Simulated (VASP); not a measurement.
# CoPtO2 (R-3m) in VASP: single point with PBE

Aim: the single point of CoPtO2 with PBE.

All numbers are computed with VASP 6.6.1; they aren't measurements. Logs are shortened: lines on timing, memory, paths and dates and some standing lists are left out, and cuts for length are marked.

### 1 The cell of the first run

Symmetry: R-3m, No. 166, trigonal system. Conventional cell: a = 2.820 Å, b = 2.820 Å, c = 17.808 Å, α = 90.00°, β = 90.00°, γ = 120.00°. Co (site symmetry -3m) has 6 O at 1.90 Å within 2.5 Å. Pt (site symmetry -3m) has 2 O at 2.00 Å within 2.6 Å. O (site symmetry 3m) has 3 Co at 1.90 Å and 1 Pt at 2.00 Å and 3 O at 2.54 Å within 2.6 Å.

### 2 Single point, PBE

The input, INCAR:

```
SYSTEM = CoPtO2
ALGO = Normal
EDIFF = 1E-6
ENCUT = 700
GGA = PE
GGA_COMPAT = .False.
ISIF = 2
ISMEAR = 0
LASPH = .True.
LCHARG = .False.
LREAL = .False.
LWAVE = .False.
NBANDS = 32
NELM = 120
PREC = Accurate
SIGMA = 0.05
```

The input, KPOINTS:

```
k-points
0
Gamma
  14 14 14
  0 0 0
```

The input, POSCAR:

```
CoPtO2
1.0
    1.4100000000      0.8140638796      5.9360000000
   -1.4100000000      0.8140638796      5.9360000000
    0.0000000000     -1.6281277591      5.9360000000
Co Pt O
1 1 2
Direct
    0.5000000000      0.5000000000      0.5000000000
    0.0000000000      0.0000000000      0.0000000000
    0.8879154272      0.8879154272      0.8879154272
    0.1120845728      0.1120845728      0.1120845728
```

Potentials or basis: VASP PAW PBE potentials, release 64 (Co_sv, Pt_sv_GW, O).

Run with:

```bash
> cat potpaw_PBE.64/Co_sv/POTCAR potpaw_PBE.64/Pt_sv_GW/POTCAR potpaw_PBE.64/O/POTCAR > POTCAR
> mpirun -np 1 vasp_std > vasp.out
```

OUTCAR:

```text
SYSTEM = CoPtO2
   EDIFF = 1E-6
   ENCUT = 700
   GGA = PE
   ISIF = 2
   ISMEAR = 0
   LASPH = .True.
   LREAL = .False.
   NELM = 120
   PREC = Accurate

 ion  position               nearest neighbor table
   1  0.500  0.500  0.500-   4 1.90   4 1.90   3 1.90   3 1.90   4 1.90   3 1.90
   2  0.000  0.000  0.000-   3 2.00   4 2.00
   3  0.888  0.888  0.888-   1 1.90   1 1.90   1 1.90   2 2.00
   4  0.112  0.112  0.112-   1 1.90   1 1.90   1 1.90   2 2.00

  LATTYP: Found a trigonal (rhomboedric) cell.
 ALAT       =     6.1552332206
 COS(alpha) =     0.8950507848

  Lattice vectors:

 A1 = (   1.4100000000,   0.8140638796,   5.9360000000)
 A2 = (  -1.4100000000,   0.8140638796,   5.9360000000)
 A3 = (   0.0000000000,  -1.6281277591,   5.9360000000)

Analysis of symmetry for initial positions (statically):
=====================================================================
 Subroutine PRICEL returns:
 Original cell was already a primitive cell.

 Routine SETGRP: Setting up the symmetry group for a
 trigonal (rhombohedral) supercell.

 Subroutine GETGRP returns: Found 12 space group operations
 (whereof 12 operations were pure point group operations)
 out of a pool of 12 trial point group operations.

The static configuration has the point symmetry D_3d.

Analysis of symmetry for dynamics (positions and initial velocities):
=====================================================================
 Subroutine PRICEL returns:
 Original cell was already a primitive cell.

 Routine SETGRP: Setting up the symmetry group for a
 trigonal (rhombohedral) supercell.

 Subroutine GETGRP returns: Found 12 space group operations
 (whereof 12 operations were pure point group operations)
 out of a pool of 12 trial point group operations.

The dynamic configuration has the point symmetry D_3d.

 Subroutine INISYM returns: Found 12 space group operations
 (whereof 12 operations are pure point group operations),
 and found     1 'primitive' translations

----------------------------------------------------------------------------------------

                                     Primitive cell

  volume of cell :      40.8811

  direct lattice vectors                    reciprocal lattice vectors
     1.410000000  0.814063880  5.936000000     0.354609929  0.204734138  0.056154537
[... 89 lines left out ...]
   NELM   =    120;   NELMIN=  2; NELMDL= -5     # of ELM steps
   EDIFF  = 0.1E-05   stopping-criterion for ELM
   LREAL  =      F    real-space projection
   EDIFFG = 0.1E-04   stopping-criterion for IOM
   NSW    =      0    number of steps for IOM
   IBRION =     -1    ionic relax: 0-MD 1-quasi-New 2-CG
   NFREE  =      0    steps in history (QN), initial steepest desc. (CG)
   ISIF   =      2    stress and relaxation
   ISYM   =      2    0-nonsym 1-usesym 2-fastsym
   POTIM  = 0.5000    time-step for ionic-motion
   TEBEG  =    0.0;   TEEND  =   0.0 temperature during run
   PSTRESS=    0.0 pullay stress
   NELECT =      47.0000    total number of electrons
   NUPDOWN=      -1.0000    fix difference up-down
   EMIN   =  10.00;   EMAX   =-10.00  energy-range for DOS
   EFERMI =   0.00;   METHOD = LEGACY
   ISMEAR =     0;   SIGMA  =   0.05  broadening in eV -4-tet -1-fermi 0-gaus
   EFERMI_NEDOS =   21; number of points for ismear=-14 and -15
   IALGO  =     38    algorithm
   IMIX   =      4    mixing-type and parameters
     AMIX     =   0.40;   BMIX     =  1.00
     AMIX_MAG =   1.60;   BMIX_MAG =  1.00
  volume/ion in A,a.u.               =      10.22        68.97
  Fermi-wavevector in a.u.,A,eV,Ry     =   1.715010  3.240898 40.018240  2.941258
  Thomas-Fermi vector in A             =   2.792461
   LORBIT       =      0    0 simple, 1 ext, 2 COOP (PROOUT), +10 PAW based schemes
   GGA     = PE    functional components
   LHFCALC =     F    Hartree Fock is set to
   AEXX    =    0.0000 exact exchange contribution
   IVDW    =     0    specifies the selected vdW correction
   LEPSILON=     F    determine dielectric tensor
   LRPA    =     F    only Hartree local field effects (RPA)
 non-spin polarized calculation
 Gauss-broadening in eV      SIGMA  =   0.05
  energy-cutoff  :      700.00
  volume of cell :       40.88
 maximum number of plane-waves:      1745
 NGX is ok and might be reduce to    54
   NGX = 27   NGY = 27   NGZ = 27

 number of electron      46.9999986 magnetization

 Free energy of the ion-electron system (eV)
  ---------------------------------------------------
  ext. energy  EPLUGINS =         0.00000000
  ---------------------------------------------------
  free energy    TOTEN  =       -26.54501394 eV

  energy without entropy =      -26.54370680  energy(sigma->0) =      -26.54436037

 E-fermi :   9.2770     XC(G=0): -13.0555

 val. band max:        9.2753704854   @ k =  -0.2143  -0.2857   0.1429
 cond. band min:       9.2817896389   @ k =  -0.2143   0.2143   0.2143
 fundamental gap:      0.0064191535
 Fermi energy:         9.2769531733

 k-point     1 :       0.0000    0.0000    0.0000
  band No.  band energies     occupation
      1     -89.8062      2.00000
      2     -86.6041      2.00000
      3     -49.8836      2.00000
      4     -49.8836      2.00000
      5     -49.8623      2.00000
      6     -44.3154      2.00000
[... 829 lines left out ...]
     31      22.9889      0.00000
     32      23.5646      0.00000

 [... further k-points ...]

------------------------ aborting loop because EDIFF is reached ----------------------------------------

  FORCE on cell =-STRESS in cart. coord.  units (eV):
  Direction    XX          YY          ZZ          XY          YZ          ZX
  --------------------------------------------------------------------------------------
  -------------------------------------------------------------------------------------
  Total        1.5977107      1.5977107      1.7491661      0.0000000      0.0000000      0.0000000
  in kB       62.6160941     62.6160941     68.5518061      0.0000000      0.0000000      0.0000000
  external PRESSURE =      64.5946648 kB  Pullay stress =       0.0000000 kB

 VOLUME and BASIS-vectors are now :
 -----------------------------------------------------------------------------
  energy-cutoff  :      700.00
  volume of cell :       40.88
      direct lattice vectors                 reciprocal lattice vectors
     1.410000000  0.814063880  5.936000000     0.354609929  0.204734138  0.056154537
    -1.410000000  0.814063880  5.936000000    -0.354609929  0.204734138  0.056154537
     0.000000000 -1.628127759  5.936000000     0.000000000 -0.409468276  0.056154537

 POSITION                                       TOTAL-FORCE (eV/Angst)
 -----------------------------------------------------------------------------------
      0.00000      0.00000      8.90400         0.000000     -0.000000      0.000000
      0.00000      0.00000      0.00000         0.000000     -0.000000      0.000000
      0.00000      0.00000     15.81200         0.000000     -0.000000     -0.021453
      0.00000      0.00000      1.99600         0.000000      0.000000      0.021453
 -----------------------------------------------------------------------------------
    total drift:                                0.000000      0.000000     -0.000000

  FREE ENERGIE OF THE ION-ELECTRON SYSTEM (eV)
  ---------------------------------------------------
  free  energy   TOTEN  =       -26.5450139407 eV

  energy  without entropy=      -26.5437068004  energy(sigma->0) =      -26.54436037
```

It took 51 min on 1 thread of Intel Xeon Platinum 8259CL at 2.50GHz (Skylake/Cascade Lake), shared host; peak memory 0.86 GiB.

Results:

| Item | Value |
| --- | --- |
| Free energy | -26.5450 eV |
| Pressure | 6.5 GPa |
| Largest force | 0.021 eV/Å |
| Band gap on the k mesh | zero (an odd number of electrons rules out a gap without spin polarisation) |

Forces in eV/Å, atoms in the order of the input:
```
Co   0.000  0.000  0.000
Pt   0.000  0.000  0.000
O    0.000  0.000 -0.021
O    0.000  0.000  0.021
```

Levels at points of the mesh, in eV from the Fermi level:
| k point | band 21 | band 22 | band 23 | band 24 | band 25 | band 26 | band 27 | band 28 |
| --- | --- | --- | --- | --- | --- | --- | --- | --- |
| (0.00, 0.00, 0.00) | -2.12 | -1.80 | -1.80 | -1.70 | 1.72 | 1.72 | 2.62 | 5.33 |
| (0.50, 0.00, 0.00) | -1.39 | -1.15 | -0.19 | 0.91 | 1.14 | 1.18 | 2.28 | 6.95 |
| (0.50, 0.50, 0.00) | -1.39 | -1.18 | -0.19 | 0.03 | 1.60 | 2.08 | 2.27 | 7.62 |
| (0.50, 0.50, 0.50) | -2.02 | -1.05 | -0.94 | -0.94 | 1.29 | 1.29 | 3.84 | 4.33 |

Caveat: the cell stands under pressure; spin-orbit coupling is left out, which moves the levels of the heavy elements; an odd number of electrons without spin polarisation forces a metal; a magnetic or distorted state may lie lower; the run has no spin polarisation; semilocal functionals often make such compounds metallic where correlation or magnetic order opens a gap, which also shifts bond lengths.
